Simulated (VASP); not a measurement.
Here is a VASP 6.6.1 calculation.

File POSCAR:

```
NbTe
1.0
    3.7029743866      0.0000000000      0.0000000000
   -1.8514871933      3.2068698884      0.0000000000
    0.0000000000      0.0000000000      3.6942110000
Te Nb
1 1
Direct
    0.6666666667      0.3333333333      0.0000000000
    0.0000000000      0.0000000000      0.5000000000
```

INCAR.step1

```
PREC = Accurate
ENCUT = 520
EDIFF = 1E-5
ISMEAR = 0
SIGMA = 0.05
LREAL = False
LASPH = True
NELM = 80
ALGO = Normal
ISIF = 2
LWAVE = True
LCHARG = False
GGA = PE
NBANDS = 16
```

Contents of INCAR.step2:

```
PREC = Accurate
ENCUT = 520
EDIFF = 1E-7
ISMEAR = 0
SIGMA = 0.05
LREAL = False
LASPH = True
NELM = 80
ALGO = Normal
ISIF = 2
LWAVE = False
LCHARG = False
GGA = PE
LHFCALC = True
HFSCREEN = 0.2079
PRECFOCK = Normal
ISTART = 1
NBANDS = 16
```

The input KPOINTS:

```
regular mesh
0
Gamma
  4 4 4
```

Potentials or basis: VASP PAW PBE potentials, release 64 (Te, Nb_sv).

Launch:

```sh
$ cat potpaw_PBE.64/Te/POTCAR potpaw_PBE.64/Nb_sv/POTCAR > POTCAR
$ cp INCAR.step1 INCAR
$ mpirun -np 1 vasp_std > vasp.out
$ cp INCAR.step2 INCAR
$ mpirun -np 1 vasp_std > vasp.out
```

Task: What does it give for the pressure?

Result: -5.6 GPa.

Task: Predict the band gap on the k mesh.

Result: Zero (an odd number of electrons rules out a gap without spin polarisation).

Stress tensor (GPa, compression positive):
```
-4.24  0.00  0.00
 0.00 -4.24  0.00
 0.00  0.00 -8.41
```

Caveat: the k points lie up to 0.49 Å⁻¹ apart, too coarse for converged energies and pressures of a metal; the PAW data sets were made with another functional, which shifts forces and pressure a little; spin-orbit coupling is left out, which moves the levels of the heavy elements; an odd number of electrons without spin polarisation forces a metal; a magnetic or distorted state may lie lower.

Time and hardware: the HSE06 single point behind this (2 atoms in its input) took 12 min on one MPI rank of Intel Xeon Platinum 8488C (Sapphire Rapids). The host was shared with other jobs, which can slow a run.
